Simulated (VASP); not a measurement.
# Rb2ZrH4 (P6/mmm) in VASP: a series of runs

The runs below take Rb2ZrH4 through single point, relaxation of cell and atoms, with PBE.

Everything below comes from runs of VASP 6.6.1. Logs are shortened: lines on timing, memory, paths and dates and some standing lists are left out, and cuts for length are marked.

### 1 The cell of the first run

Symmetry: P6/mmm, No. 191, hexagonal system. The conventional cell has a = 7.053 Å, b = 7.053 Å, c = 6.781 Å, α = 90.00°, β = 90.00°, γ = 120.00°. Rb (site symmetry -6m2) has 4 H at 3.02 to 3.77 Å and 3 Rb at 4.07 Å and 3 Zr at 4.07 Å within 4.1 Å. Zr (site symmetry 6/mmm) has 6 Rb at 4.07 Å and 12 H at 5.07 Å within 5.3 Å. H (site symmetry 3m) has 1 H at 0.75 Å within 1.0 Å.

The cell was generated, and may not be a known phase.

### 2 Single point, PBE

File INCAR:

```
  PREC = Accurate
  ENCUT = 500
  EDIFF = 1E-6
  ISMEAR = 0
  SIGMA = 0.15
  LREAL = F
  LASPH = T
  NELM = 120
  ALGO = Normal
  ISIF = 2
  LWAVE = F
  LCHARG = F
  GGA = PE
  NBANDS = 26
  GGA_COMPAT = F
```

File KPOINTS:

```
regular mesh
0
Gamma
  3 3 2
```

File POSCAR:

```
Rb2ZrH4
1.0
    7.0526622737      0.0000000000      0.0000000000
   -3.5263311368      6.1077846933      0.0000000000
    0.0000000000      0.0000000000      6.7806975922
Rb Zr H
2 1 4
Direct
    0.3333333333      0.6666666667      0.0000000000
    0.6666666667      0.3333333333      0.0000000000
    0.0000000000      0.0000000000      0.0000000000
    0.3333333333      0.6666666667      0.5553482808
    0.3333333333      0.6666666667      0.4446517192
    0.6666666667      0.3333333333      0.4446517192
    0.6666666667      0.3333333333      0.5553482808
```

Potentials or basis: VASP PAW PBE potentials, release 64 (Rb_sv, Zr_sv, H).

Run with:

```
$ cat potpaw_PBE.64/Rb_sv/POTCAR potpaw_PBE.64/Zr_sv/POTCAR potpaw_PBE.64/H/POTCAR > POTCAR
$ mpirun -np 1 vasp_std > vasp.out
```

OUTCAR:

```text
PREC = Accurate
   ENCUT = 500
   EDIFF = 1E-6
   ISMEAR = 0
   LREAL = F
   LASPH = T
   NELM = 120
   ISIF = 2
   GGA = PE

 ion  position               nearest neighbor table
   1  0.333  0.667  0.000-   4 3.02   5 3.02   2 4.07   3 4.07   2 4.07   3 4.07   3 4.07   2 4.07

   2  0.667  0.333  0.000-   6 3.02   7 3.02   1 4.07   3 4.07   1 4.07   3 4.07   3 4.07   1 4.07

   3  0.000  0.000  0.000-   1 4.07   2 4.07   1 4.07   2 4.07   2 4.07   1 4.07
   4  0.333  0.667  0.555-   5 0.75   1 3.02
   5  0.333  0.667  0.445-   4 0.75   1 3.02
   6  0.667  0.333  0.445-   7 0.75   2 3.02
   7  0.667  0.333  0.555-   6 0.75   2 3.02

  LATTYP: Found a hexagonal cell.
 ALAT       =     7.0526622737
 C/A-ratio  =     0.9614380115

  Lattice vectors:

 A1 = (   7.0526622737,   0.0000000000,   0.0000000000)
 A2 = (  -3.5263311368,   6.1077846933,   0.0000000000)
 A3 = (   0.0000000000,   0.0000000000,   6.7806975922)

Analysis of symmetry for initial positions (statically):
=====================================================================
 Subroutine PRICEL returns:
 Original cell was already a primitive cell.

 Routine SETGRP: Setting up the symmetry group for a
 hexagonal supercell.

 Subroutine GETGRP returns: Found 24 space group operations
 (whereof 24 operations were pure point group operations)
 out of a pool of 24 trial point group operations.

The static configuration has the point symmetry D_6h.

Analysis of symmetry for dynamics (positions and initial velocities):
=====================================================================
 Subroutine PRICEL returns:
 Original cell was already a primitive cell.

 Routine SETGRP: Setting up the symmetry group for a
 hexagonal supercell.

 Subroutine GETGRP returns: Found 24 space group operations
 (whereof 24 operations were pure point group operations)
 out of a pool of 24 trial point group operations.

The dynamic configuration has the point symmetry D_6h.

 Subroutine INISYM returns: Found 24 space group operations
 (whereof 24 operations are pure point group operations),
 and found     1 'primitive' translations

----------------------------------------------------------------------------------------

                                     Primitive cell

  volume of cell :     292.0863

  direct lattice vectors                    reciprocal lattice vectors
     7.052662274  0.000000000  0.000000000     0.141790428  0.081862742  0.000000000
    -3.526331137  6.107784693  0.000000000     0.000000000  0.163725483  0.000000000
     0.000000000  0.000000000  6.780697592     0.000000000  0.000000000  0.147477451

  length of vectors
     7.052662274  7.052662274  6.780697592     0.163725483  0.163725483  0.147477451

  position of ions in fractional coordinates (direct lattice)
     0.333333333  0.666666667  0.000000000
     0.666666667  0.333333333  0.000000000
     0.000000000  0.000000000  0.000000000
     0.333333333  0.666666667  0.555348281
     0.333333333  0.666666667  0.444651719
     0.666666667  0.333333333  0.444651719
     0.666666667  0.333333333  0.555348281

  ion indices of the primitive-cell ions
   primitive index   ion index
                 1           1
                 2           2
                 3           3
                 4           4
                 5           5
                 6           6
                 7           7

----------------------------------------------------------------------------------------

 KPOINTS: regular mesh

Automatic generation of k-mesh.
 Grid dimensions read from file:
 generate k-points for:    3    3    2

 Generating k-lattice:

  Cartesian coordinates                     Fractional coordinates (reciprocal lattice)
     0.047263476  0.027287581  0.000000000     0.333333333  0.000000000  0.000000000
     0.000000000  0.054575161  0.000000000     0.000000000  0.333333333  0.000000000
     0.000000000  0.000000000  0.073738726     0.000000000  0.000000000  0.500000000

  Length of vectors
     0.054575161  0.054575161  0.073738726

  Shift w.r.t. Gamma in fractional coordinates (k-lattice)
     0.000000000  0.000000000  0.000000000

 Subroutine IBZKPT returns following result:
 ===========================================

 Found      6 irreducible k-points:

 Following reciprocal coordinates:
            Coordinates               Weight
  0.000000  0.000000  0.000000      1.000000
  0.333333  0.000000  0.000000      6.000000
  0.333333  0.333333  0.000000      2.000000
  0.000000  0.000000  0.500000      1.000000
  0.333333  0.000000  0.500000      6.000000
  0.333333  0.333333  0.500000      2.000000
   k-points           NKPTS =      6   k-points in BZ     NKDIM =      6   number of bands    NBANDS=     26
   number of dos      NEDOS =    301   number of ions     NIONS =      7
   total plane-waves  NPLWV = 145800
   dimension x,y,z NGX =    54 NGY =   54 NGZ =   50
   dimension x,y,z NGXF=   108 NGYF=  108 NGZF=  100
   ions per type =               2   1   4
   NGX,Y,Z   is equivalent  to a cutoff of  12.73, 12.73, 12.26 a.u.
   NGXF,Y,Z  is equivalent  to a cutoff of  25.46, 25.46, 24.52 a.u.
 SYSTEM =  unknown system
   PREC   = accura    normal or accurate (medium, high low for compatibility)
   ISTART =      0    job   : 0-new  1-cont  2-samecut
   ICHARG =      2    charge: 1-file 2-atom 10-const
   ISPIN  =      1    spin polarized calculation?
   LNONCOLLINEAR =      F non collinear calculations
   LSORBIT =      F    spin-orbit coupling
   LASPH  =      T    aspherical Exc in radial PAW
   ENCUT  =  500.0 eV  36.75 Ry    6.06 a.u.  12.86 12.86 12.36*2*pi/ulx,y,z
   NELM   =    120;   NELMIN=  2; NELMDL= -5     # of ELM steps
   EDIFF  = 0.1E-05   stopping-criterion for ELM
   LREAL  =      F    real-space projection
   EDIFFG = 0.1E-04   stopping-criterion for IOM
   NSW    =      0    number of steps for IOM
   IBRION =     -1    ionic relax: 0-MD 1-quasi-New 2-CG
   NFREE  =      0    steps in history (QN), initial steepest desc. (CG)
   ISIF   =      2    stress and relaxation
   ISYM   =      2    0-nonsym 1-usesym 2-fastsym
   POTIM  = 0.5000    time-step for ionic-motion
   TEBEG  =    0.0;   TEEND  =   0.0 temperature during run
   PSTRESS=    0.0 pullay stress
   NELECT =      34.0000    total number of electrons
   NUPDOWN=      -1.0000    fix difference up-down
   EMIN   =  10.00;   EMAX   =-10.00  energy-range for DOS
   EFERMI =   0.00;   METHOD = LEGACY
   ISMEAR =     0;   SIGMA  =   0.15  broadening in eV -4-tet -1-fermi 0-gaus
   EFERMI_NEDOS =   21; number of points for ismear=-14 and -15
   IALGO  =     38    algorithm
   IMIX   =      4    mixing-type and parameters
     AMIX     =   0.40;   BMIX     =  1.00
     AMIX_MAG =   1.60;   BMIX_MAG =  1.00
  volume/ion in A,a.u.               =      41.73       281.59
  Fermi-wavevector in a.u.,A,eV,Ry     =   0.799339  1.510531  8.693335  0.638942
  Thomas-Fermi vector in A             =   1.906423
   LORBIT       =      0    0 simple, 1 ext, 2 COOP (PROOUT), +10 PAW based schemes
   GGA     = PE    functional components
   LHFCALC =     F    Hartree Fock is set to
   AEXX    =    0.0000 exact exchange contribution
   IVDW    =     0    specifies the selected vdW correction
   LEPSILON=     F    determine dielectric tensor
   LRPA    =     F    only Hartree local field effects (RPA)
 non-spin polarized calculation
 Gauss-broadening in eV      SIGMA  =   0.15
  energy-cutoff  :      500.00
  volume of cell :      292.09
 maximum number of plane-waves:      7443
 NGX is ok and might be reduce to    54

 number of electron      34.0000006 magnetization

 Free energy of the ion-electron system (eV)
  ---------------------------------------------------
  ext. energy  EPLUGINS =         0.00000000
  ---------------------------------------------------
  free energy    TOTEN  =       -17.92584872 eV

  energy without entropy =      -17.68890025  energy(sigma->0) =      -17.80737448

 E-fermi :   0.1818     XC(G=0):  -5.5297

 val. band max:        0.1756908888   @ k =   0.0000   0.0000   0.0000
 cond. band min:       0.1913989464   @ k =   0.3333   0.0000   0.5000
 fundamental gap:      0.0157080576
 Fermi energy:         0.1818300527

 k-point     1 :       0.0000    0.0000    0.0000
  band No.  band energies     occupation
      1     -49.9275      2.00000
      2     -28.4153      2.00000
      3     -28.3827      2.00000
      4     -28.1206      2.00000
      5     -27.8302      2.00000
      6     -27.8302      2.00000
[... 18 lines left out ...]
     25       3.0941      0.00000
     26       3.2771      0.00000

 k-point     2 :       0.3333    0.0000    0.0000
  band No.  band energies     occupation
      1     -49.9275      2.00000
      2     -28.4089      2.00000
      3     -28.3897      2.00000
      4     -28.1206      2.00000
      5     -27.8302      2.00000
      6     -27.8296      2.00000
[... 18 lines left out ...]
     25       2.8861      0.00000
     26       3.0173      0.00000

 k-point     3 :       0.3333    0.3333    0.0000
  band No.  band energies     occupation
      1     -49.9275      2.00000
      2     -28.3994      2.00000
      3     -28.3994      2.00000
      4     -28.1206      2.00000
      5     -27.8298      2.00000
      6     -27.8298      2.00000
[... 18 lines left out ...]
     25       2.7826      0.00000
     26       2.7826      0.00000

 k-point     4 :       0.0000    0.0000    0.5000
  band No.  band energies     occupation
      1     -49.9275      2.00000
      2     -28.4153      2.00000
      3     -28.3827      2.00000
      4     -28.1206      2.00000
      5     -27.8302      2.00000
      6     -27.8302      2.00000
[... 18 lines left out ...]
     25       2.4459      0.00000
     26       2.4831      0.00000

 k-point     5 :       0.3333    0.0000    0.5000
  band No.  band energies     occupation
      1     -49.9275      2.00000
      2     -28.4089      2.00000
      3     -28.3896      2.00000
      4     -28.1206      2.00000
      5     -27.8302      2.00000
      6     -27.8296      2.00000
[... 18 lines left out ...]
     25       2.5026      0.00000
     26       2.5354      0.00000

 k-point     6 :       0.3333    0.3333    0.5000
  band No.  band energies     occupation
      1     -49.9275      2.00000
      2     -28.3994      2.00000
      3     -28.3994      2.00000
      4     -28.1206      2.00000
      5     -27.8298      2.00000
      6     -27.8298      2.00000
[... 18 lines left out ...]
     25       2.6542      0.00000
     26       2.8837      0.00000

------------------------ aborting loop because EDIFF is reached ----------------------------------------

  FORCE on cell =-STRESS in cart. coord.  units (eV):
  Direction    XX          YY          ZZ          XY          YZ          ZX
  --------------------------------------------------------------------------------------
  -------------------------------------------------------------------------------------
  Total        0.4115140      0.4115140      0.9079928      0.0000000      0.0000000      0.0000000
  in kB        2.2572725      2.2572725      4.9806016      0.0000000      0.0000000      0.0000000
  external PRESSURE =       3.1650489 kB  Pullay stress =       0.0000000 kB

 VOLUME and BASIS-vectors are now :
 -----------------------------------------------------------------------------
  energy-cutoff  :      500.00
  volume of cell :      292.09
      direct lattice vectors                 reciprocal lattice vectors
     7.052662274  0.000000000  0.000000000     0.141790428  0.081862742  0.000000000
    -3.526331137  6.107784693  0.000000000     0.000000000  0.163725483  0.000000000
     0.000000000  0.000000000  6.780697592     0.000000000  0.000000000  0.147477451

 POSITION                                       TOTAL-FORCE (eV/Angst)
 -----------------------------------------------------------------------------------
     -0.00000      4.07186      0.00000         0.000000     -0.000000     -0.000000
      3.52633      2.03593      0.00000        -0.000000      0.000000      0.000000
      0.00000      0.00000      0.00000        -0.000000      0.000000      0.000000
     -0.00000      4.07186      3.76565         0.000000     -0.000000      0.033604
     -0.00000      4.07186      3.01505         0.000000     -0.000000     -0.033604
      3.52633      2.03593      3.01505        -0.000000      0.000000     -0.033604
      3.52633      2.03593      3.76565        -0.000000      0.000000      0.033604
 -----------------------------------------------------------------------------------
    total drift:                               -0.000000      0.000000     -0.000000

  FREE ENERGIE OF THE ION-ELECTRON SYSTEM (eV)
  ---------------------------------------------------
  free  energy   TOTEN  =       -17.9258487184 eV

  energy  without entropy=      -17.6889002516  energy(sigma->0) =      -17.80737448
```

Wall time 73 s (1 thread of Intel Xeon 8481C, shared host); peak memory 0.39 GiB.

Results:

| Property | Result |
| --- | --- |
| Free energy | -17.9258 eV |
| Pressure | 0.3 GPa |
| Largest force | 0.034 eV/Å |
| Band gap on the k mesh | zero (bands 17 and 18 overlap by 0.17 eV) |

Forces on the atoms (eV/Å):
```
Rb   0.000  0.000  0.000
Rb   0.000  0.000  0.000
Zr   0.000  0.000  0.000
H    0.000  0.000  0.034
H    0.000  0.000 -0.034
H    0.000  0.000 -0.034
H    0.000  0.000  0.034
```

Caveat: the k points lie up to 0.46 Å⁻¹ apart.

(Part 1 of 2 ends here.)

The gap in the log of VASP goes by the Fermi energy; the results here count the filled bands.